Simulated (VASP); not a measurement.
# Al5HO8 (Akdalaite) (P6_3mc) in VASP: electric field gradients with r2SCAN

Aim: the electric field gradients of Al5HO8 (Akdalaite) with r2SCAN.

The COD entry that gives the cell may itself be a prediction, so a difference from it is no test against experiment.

All numbers are computed with VASP 6.6.1; they aren't measurements. Logs are shortened: lines on timing, memory, paths and dates and some standing lists are left out, and cuts for length are marked.

## (1) The cell of the first run

It takes space group P6_3mc (No. 186, hexagonal). The conventional cell has a = 5.615 Å, b = 5.615 Å, c = 8.825 Å, α = 90.00°, β = 90.00°, γ = 120.00°. Within 2.5 Å of Al (site symmetry m) lie 6 O at 1.85 to 1.97 Å. Al (site symmetry 3m) has 6 O at 1.87 to 2.03 Å within 2.5 Å. Al (site symmetry 3m) has 4 O at 1.81 to 1.83 Å within 2.4 Å. Within 1.3 Å of H (site symmetry 3m) lie 1 O at 0.99 Å. O (site symmetry 3m) has 1 H at 0.99 Å within 1.3 Å. Within 2.4 Å of O (site symmetry m) lie 4 Al at 1.81 to 2.03 Å. Within 2.5 Å of O (site symmetry m) lie 3 Al at 1.85 to 1.87 Å and 1 H at 2.18 Å. Within 2.4 Å of O (site symmetry 3m) lie 4 Al at 1.83 to 1.90 Å.

## (2) Electric field gradients, r2SCAN

POSCAR reads:

```
Al5HO8
1.0
    5.6153000000      0.0000000000      0.0000000000
   -2.8076500000      4.8629924499      0.0000000000
    0.0000000000      0.0000000000      8.8249000000
Al H O
10 2 16
Direct
    0.1657467893      0.3314935787      0.3646697154
    0.6685064213      0.8342532107      0.3646697154
    0.1657467893      0.8342532107      0.3646697154
    0.3314935787      0.1657467893      0.8646697154
    0.8342532107      0.6685064213      0.8646697154
    0.8342532107      0.1657467893      0.8646697154
    0.6666666667      0.3333333333      0.1582959985
    0.3333333333      0.6666666667      0.6582959985
    0.3333333333      0.6666666667      0.0461817057
    0.6666666667      0.3333333333      0.5461817057
    0.0000000000      0.0000000000      0.0961054409
    0.0000000000      0.0000000000      0.5961054409
    0.0000000000      0.0000000000      0.9841194171
    0.0000000000      0.0000000000      0.4841194171
    0.5145347868      0.0290695735      0.0002697018
    0.9709304265      0.4854652132      0.0002697018
    0.5145347868      0.4854652132      0.0002697018
    0.0290695735      0.5145347868      0.5002697018
    0.4854652132      0.9709304265      0.5002697018
    0.4854652132      0.5145347868      0.5002697018
    0.3316279720      0.1658139860      0.2617326800
    0.8341860140      0.1658139860      0.2617326800
    0.8341860140      0.6683720280      0.2617326800
    0.1658139860      0.3316279720      0.7617326800
    0.1658139860      0.8341860140      0.7617326800
    0.6683720280      0.8341860140      0.7617326800
    0.3333333333      0.6666666667      0.2532911463
    0.6666666667      0.3333333333      0.7532911463
```

INCAR.step1 reads:

```
PREC = Accurate
ENCUT = 520
ISMEAR = -1
SIGMA = 0.02
LREAL = Auto
LASPH = T
NELM = 100
NBANDS = 84
GGA = PE
ALGO = Normal
EDIFF = 1E-4
LWAVE = T
LCHARG = F
```

INCAR.step2 reads:

```
PREC = Accurate
ENCUT = 520
EDIFF = 1E-8
ISMEAR = -1
SIGMA = 0.02
LREAL = Auto
LASPH = T
NELM = 100
ALGO = Normal
ISIF = 2
LWAVE = F
LCHARG = F
METAGGA = R2SCAN
LMIXTAU = T
LEFG = T
NBANDS = 84
ISTART = 1
```

KPOINTS reads:

```
Automatic mesh
0
Gamma
  5 5 3
```

Potentials or basis: VASP PAW PBE potentials, release 64 (Al, H, O).

Command:

```
$ cat potpaw_PBE.64/Al/POTCAR potpaw_PBE.64/H/POTCAR potpaw_PBE.64/O/POTCAR > POTCAR
$ cp INCAR.step1 INCAR
$ mpirun -np 1 vasp_std > vasp.out
$ cp INCAR.step2 INCAR
$ mpirun -np 1 vasp_std > vasp.out
```

OUTCAR:

```text
PREC = Accurate
   ENCUT = 520
   EDIFF = 1E-8
   ISMEAR = -1
   LREAL = Auto
   LASPH = T
   NELM = 100
   ISIF = 2
   METAGGA = R2SCAN
   ISTART = 1

 ion  position               nearest neighbor table
   1  0.166  0.331  0.365-  22 1.85  21 1.85  27 1.90  14 1.93  20 1.97  18 1.97   2 2.79   3 2.79
                             2 2.82   3 2.82   8 3.06  10 3.23  10 3.23   9 3.25   7 3.35   7 3.35
   2  0.669  0.834  0.365-  22 1.85  23 1.85  27 1.90  14 1.93  19 1.97  20 1.97   3 2.79   1 2.79
                             3 2.82   1 2.82   8 3.06  10 3.23  10 3.23   9 3.25   7 3.35   7 3.35
   3  0.166  0.834  0.365-  23 1.85  21 1.85  27 1.90  14 1.93  19 1.97  18 1.97   2 2.79   1 2.79
                             2 2.82   1 2.82   8 3.06  10 3.23  10 3.23   9 3.25   7 3.35   7 3.35
   4  0.331  0.166  0.865-  25 1.85  24 1.85  28 1.90  13 1.93  15 1.97  17 1.97   6 2.79   5 2.79
                             6 2.82   5 2.82   7 3.06   9 3.23   9 3.23  10 3.25   8 3.35   8 3.35
   5  0.834  0.669  0.865-  25 1.85  26 1.85  28 1.90  13 1.93  17 1.97  16 1.97   4 2.79   6 2.79
                             6 2.82   4 2.82   7 3.06   9 3.23   9 3.23  10 3.25   8 3.35   8 3.35
   6  0.834  0.166  0.865-  24 1.85  26 1.85  28 1.90  13 1.93  15 1.97  16 1.97   4 2.79   5 2.79
                             4 2.82   5 2.82   7 3.06   9 3.23   9 3.23  10 3.25   8 3.35   8 3.35
   7  0.667  0.333  0.158-  22 1.87  21 1.87  23 1.87  16 2.03  17 2.03  15 2.03   6 3.06   4 3.06
                             5 3.06   1 3.35   2 3.35   3 3.35   3 3.35   1 3.35   2 3.35
   8  0.333  0.667  0.658-  25 1.87  26 1.87  24 1.87  18 2.03  20 2.03  19 2.03   3 3.06   2 3.06
                             1 3.06   5 3.35   4 3.35   6 3.35   6 3.35   5 3.35   4 3.35
   9  0.333  0.667  0.046-  16 1.81  15 1.81  17 1.81  27 1.83   5 3.23   4 3.23   6 3.23   6 3.23
                             5 3.23   4 3.23   3 3.25   2 3.25   1 3.25
  10  0.667  0.333  0.546-  18 1.81  19 1.81  20 1.81  28 1.83   1 3.23   2 3.23   3 3.23   3 3.23
                             1 3.23   2 3.23   6 3.25   4 3.25   5 3.25
  11  0.000  0.000  0.096-  13 0.99
  12  0.000  0.000  0.596-  14 0.99
  13  0.000  0.000  0.984-  11 0.99   6 1.93   4 1.93   5 1.93
  14  0.000  0.000  0.484-  12 0.99   3 1.93   2 1.93   1 1.93
  15  0.515  0.029  0.000-   9 1.81   6 1.97   4 1.97   7 2.03
  16  0.971  0.485  0.000-   9 1.81   5 1.97   6 1.97   7 2.03
  17  0.515  0.485  0.000-   9 1.81   5 1.97   4 1.97   7 2.03
  18  0.029  0.515  0.500-  10 1.81   1 1.97   3 1.97   8 2.03
  19  0.485  0.971  0.500-  10 1.81   3 1.97   2 1.97   8 2.03
  20  0.485  0.515  0.500-  10 1.81   1 1.97   2 1.97   8 2.03
  21  0.332  0.166  0.262-   3 1.85   1 1.85   7 1.87
  22  0.834  0.166  0.262-   1 1.85   2 1.85   7 1.87
  23  0.834  0.668  0.262-   3 1.85   2 1.85   7 1.87
  24  0.166  0.332  0.762-   6 1.85   4 1.85   8 1.87
  25  0.166  0.834  0.762-   5 1.85   4 1.85   8 1.87
  26  0.668  0.834  0.762-   6 1.85   5 1.85   8 1.87
  27  0.333  0.667  0.253-   9 1.83   3 1.90   2 1.90   1 1.90
  28  0.667  0.333  0.753-  10 1.83   6 1.90   4 1.90   5 1.90

  LATTYP: Found a hexagonal cell.
 ALAT       =     5.6153000000
 C/A-ratio  =     1.5715812156

  Lattice vectors:

 A1 = (   5.6153000000,   0.0000000000,   0.0000000000)
 A2 = (  -2.8076500000,   4.8629924499,   0.0000000000)
 A3 = (   0.0000000000,   0.0000000000,   8.8249000000)

Analysis of symmetry for initial positions (statically):
=====================================================================
 Subroutine PRICEL returns:
 Original cell was already a primitive cell.

 Routine SETGRP: Setting up the symmetry group for a
 hexagonal supercell.

 Subroutine GETGRP returns: Found 12 space group operations
 (whereof  6 operations were pure point group operations)
 out of a pool of 24 trial point group operations.

The static configuration has the point symmetry C_3v.
 The point group associated with its full space group is C_6v.

Analysis of symmetry for dynamics (positions and initial velocities):
=====================================================================
 Subroutine PRICEL returns:
 Original cell was already a primitive cell.

 Routine SETGRP: Setting up the symmetry group for a
 hexagonal supercell.

 Subroutine GETGRP returns: Found 12 space group operations
 (whereof  6 operations were pure point group operations)
 out of a pool of 24 trial point group operations.

The dynamic configuration has the point symmetry C_3v.
[... 152 lines left out ...]
   ISMEAR =    -1;   SIGMA  =   0.02  broadening in eV -4-tet -1-fermi 0-gaus
   EFERMI_NEDOS =   21; number of points for ismear=-14 and -15
   IALGO  =     38    algorithm
   IMIX   =      4    mixing-type and parameters
     AMIX     =   0.40;   BMIX     =  1.00
     AMIX_MAG =   1.60;   BMIX_MAG =  1.00
  volume/ion in A,a.u.               =       8.61        58.08
  Fermi-wavevector in a.u.,A,eV,Ry     =   1.325814  2.505426 23.916098  1.757784
  Thomas-Fermi vector in A             =   2.455247
   LORBIT       =      0    0 simple, 1 ext, 2 COOP (PROOUT), +10 PAW based schemes
   METAGGA = R2SCAN    functional components
   LHFCALC =     F    Hartree Fock is set to
   AEXX    =    0.0000 exact exchange contribution
   IVDW    =     0    specifies the selected vdW correction
   LEPSILON=     F    determine dielectric tensor
   LRPA    =     F    only Hartree local field effects (RPA)
 non-spin polarized calculation
  energy-cutoff  :      520.00
  volume of cell :      240.98
 maximum number of plane-waves:      6549
 NGX is ok and might be reduce to    42
   NGX = 21   NGY = 21   NGZ = 33

 number of electron     128.0000013 magnetization

 Free energy of the ion-electron system (eV)
  ---------------------------------------------------
  ext. energy  EPLUGINS =         0.00000000
  ---------------------------------------------------
  free energy    TOTEN  =      -256.73840958 eV

  energy without entropy =     -256.73840958  energy(sigma->0) =     -256.73840958

 E-fermi :   5.8219     XC(G=0): -11.7990

 val. band max:        5.3443816842   @ k =   0.0000   0.0000   0.0000
 cond. band min:      11.0521431831   @ k =   0.0000   0.0000   0.0000
 fundamental gap:      5.7077614989
 Fermi energy:         5.8218983028

 k-point     1 :       0.0000    0.0000    0.0000
  band No.  band energies     occupation
      1     -15.7010      2.00000
      2     -15.4267      2.00000
      3     -14.6523      2.00000
      4     -14.4309      2.00000
      5     -13.8870      2.00000
      6     -13.4396      2.00000
[... 779 lines left out ...]
     75      16.3289      0.00000
     76      16.3344      0.00000
 [bands above 76 left out]

------------------------ aborting loop because EDIFF is reached ----------------------------------------

  FORCE on cell =-STRESS in cart. coord.  units (eV):
  Direction    XX          YY          ZZ          XY          YZ          ZX
  --------------------------------------------------------------------------------------
  -------------------------------------------------------------------------------------
  Total       -7.8822241     -7.8822241     -8.3778345      0.0000000      0.0000000      0.0000000
  in kB      -52.4050345    -52.4050345    -55.7001039      0.0000000      0.0000000      0.0000000
  external PRESSURE =     -53.5033910 kB  Pullay stress =       0.0000000 kB

 VOLUME and BASIS-vectors are now :
 -----------------------------------------------------------------------------
  energy-cutoff  :      520.00
  volume of cell :      240.98
      direct lattice vectors                 reciprocal lattice vectors
     5.615300000  0.000000000  0.000000000     0.178084875  0.102817351  0.000000000
    -2.807650000  4.862992450  0.000000000     0.000000000  0.205634701  0.000000000
     0.000000000  0.000000000  8.824900000     0.000000000  0.000000000  0.113315732

 POSITION                                       TOTAL-FORCE (eV/Angst)
 -----------------------------------------------------------------------------------
     -0.00000      1.61205      3.21817         0.000000     -0.010340     -0.002621
      1.41157      4.05697      3.21817         0.008955      0.005170     -0.002621
     -1.41157      4.05697      3.21817        -0.008955      0.005170     -0.002621
      1.39608      0.80603      7.63062        -0.008955     -0.005170     -0.002621
      2.80765      3.25094      7.63062        -0.000000      0.010340     -0.002621
      4.21922      0.80603      7.63062         0.008955     -0.005170     -0.002621
[... 20 lines left out ...]
     -0.00000      3.24199      2.23527        -0.000000      0.000000      0.111009
      2.80765      1.62100      6.64772         0.000000      0.000000      0.111009
 -----------------------------------------------------------------------------------
    total drift:                               -0.000000     -0.000001      0.043667

  FREE ENERGIE OF THE ION-ELECTRON SYSTEM (eV)
  ---------------------------------------------------
  free  energy   TOTEN  =      -256.7384095824 eV

  energy  without entropy=     -256.7384095824  energy(sigma->0) =     -256.73840958

 Electric field gradients (V/A^2)
---------------------------------------------------------------------
 ion       V_xx      V_yy      V_zz      V_xy      V_xz      V_yz
---------------------------------------------------------------------
   1     -10.012     2.287     7.725    -0.000    -0.000    -7.156
   2      -0.788    -6.937     7.725     5.325     6.197     3.578
   3      -0.788    -6.937     7.725    -5.325    -6.197     3.578
   4      -0.788    -6.937     7.725     5.325    -6.197    -3.578
   5     -10.012     2.287     7.725    -0.000     0.000     7.156
   6      -0.788    -6.937     7.725    -5.325     6.197    -3.578
[... 20 lines left out ...]
  27     -12.097   -12.099    24.196    -0.002    -0.000     0.000
  28     -12.097   -12.099    24.196    -0.002     0.000    -0.000
---------------------------------------------------------------------

 Electric field gradients after diagonalization (V/A^2)
 (convention: |V_zz| > |V_xx| > |V_yy|)
----------------------------------------------------------------------
 ion       V_xx      V_yy      V_zz     asymmetry (V_yy - V_xx)/ V_zz
----------------------------------------------------------------------
   1     -10.012    -2.649    12.660       0.582
   2     -10.012    -2.649    12.660       0.582
   3     -10.012    -2.649    12.660       0.582
   4     -10.012    -2.649    12.660       0.582
   5     -10.012    -2.649    12.660       0.582
   6     -10.012    -2.649    12.660       0.582
[... 20 lines left out ...]
  27     -12.100   -12.096    24.196       0.000
  28     -12.100   -12.096    24.196       0.000
----------------------------------------------------------------------

           NMR quadrupolar parameters

 Cq : quadrupolar parameter    Cq=e*Q*V_zz/h
 eta: asymmetry parameters     (V_yy - V_xx)/ V_zz
 Q  : nuclear electric quadrupole moment in mb (millibarn)
----------------------------------------------------------------------
 ion       Cq(MHz)       eta       Q (mb)
----------------------------------------------------------------------
   1       0.031       0.582       1.000
   2       0.031       0.582       1.000
   3       0.031       0.582       1.000
   4       0.031       0.582       1.000
   5       0.031       0.582       1.000
   6       0.031       0.582       1.000
[... 20 lines left out ...]
  27       0.059       0.000       1.000
  28       0.059       0.000       1.000
----------------------------------------------------------------------
```

It took 13 min on 1 thread of AMD EPYC 9R45 (Zen 5), shared host; peak memory 0.42 GiB.

What came out:

```yaml
Free_energy: -256.7384 eV
Pressure: -5.4 GPa
Largest_force: 0.337 eV/Å
Band_gap_on_the_k_mesh: 5.71 eV, direct
```

Forces in eV/Å, atoms in the order of the input:
```
Al   0.000 -0.010 -0.003
Al   0.009  0.005 -0.003
Al  -0.009  0.005 -0.003
Al  -0.009 -0.005 -0.003
Al   0.000  0.010 -0.003
Al   0.009 -0.005 -0.003
Al   0.000  0.000 -0.053
Al   0.000  0.000 -0.053
Al   0.000  0.000  0.169
Al   0.000  0.000  0.169
H    0.000  0.000 -0.337
H    0.000  0.000 -0.337
O    0.000  0.000  0.009
O    0.000  0.000  0.009
O    0.000 -0.020 -0.096
O    0.017  0.010 -0.096
O   -0.017  0.010 -0.096
O   -0.017 -0.010 -0.096
O    0.000  0.020 -0.096
O    0.017 -0.010 -0.096
O    0.010  0.006  0.132
O   -0.010  0.006  0.132
O    0.000 -0.011  0.132
O    0.000  0.011  0.132
O    0.010 -0.006  0.132
O   -0.010 -0.006  0.132
O    0.000  0.000  0.111
O    0.000  0.000  0.111
```

Stress tensor (GPa, compression positive):
```
-5.24  0.00  0.00
 0.00 -5.24  0.00
 0.00  0.00 -5.57
```

Levels at points of the mesh, in eV from the valence-band top:
| k point | band 60 | band 61 | band 62 | band 63 | band 64 | band 65 | band 66 | band 67 | band 68 | band 69 |
| --- | --- | --- | --- | --- | --- | --- | --- | --- | --- | --- |
| (0.00, 0.00, 0.00) | -0.44 | -0.31 | -0.31 | 0.00 | 0.00 | 5.71 | 7.52 | 8.27 | 8.28 | 8.50 |

Electric field gradients, principal values (V/Å²):
| atom | least | middle | greatest (by size) |
| --- | --- | --- | --- |
| 1 Al | -2.649 | -10.012 | 12.660 |
| 2 Al | -2.649 | -10.012 | 12.660 |
| 3 Al | -2.649 | -10.012 | 12.660 |
| 4 Al | -2.649 | -10.012 | 12.660 |
| 5 Al | -2.649 | -10.012 | 12.660 |
| 6 Al | -2.649 | -10.012 | 12.660 |
| 7 Al | -2.562 | -2.562 | 5.125 |
| 8 Al | -2.562 | -2.562 | 5.125 |
| 9 Al | -9.560 | -9.561 | 19.121 |
| 10 Al | -9.560 | -9.561 | 19.121 |
| 11 H | -16.775 | -16.777 | 33.552 |
| 12 H | -16.775 | -16.777 | 33.552 |
| 13 O | -51.164 | -51.171 | 102.334 |
| 14 O | -51.164 | -51.171 | 102.334 |
| 15 O | -13.619 | -15.418 | 29.038 |
| 16 O | -13.619 | -15.418 | 29.038 |
| 17 O | -13.624 | -15.417 | 29.041 |
| 18 O | -13.619 | -15.418 | 29.038 |
| 19 O | -13.619 | -15.418 | 29.038 |
| 20 O | -13.624 | -15.417 | 29.041 |
| 21 O | 11.385 | 34.450 | -45.835 |
| 22 O | 11.382 | 34.452 | -45.834 |
| 23 O | 11.385 | 34.450 | -45.835 |
| 24 O | 11.385 | 34.450 | -45.835 |
| 25 O | 11.382 | 34.452 | -45.834 |
| 26 O | 11.385 | 34.450 | -45.835 |
| 27 O | -12.096 | -12.100 | 24.196 |
| 28 O | -12.096 | -12.100 | 24.196 |

Caveat: without QUAD_EFG the Cq values of the log hold for a quadrupole moment of 1 mb, not for the nuclei; the PAW data sets were made with another functional, which shifts forces and pressure a little.
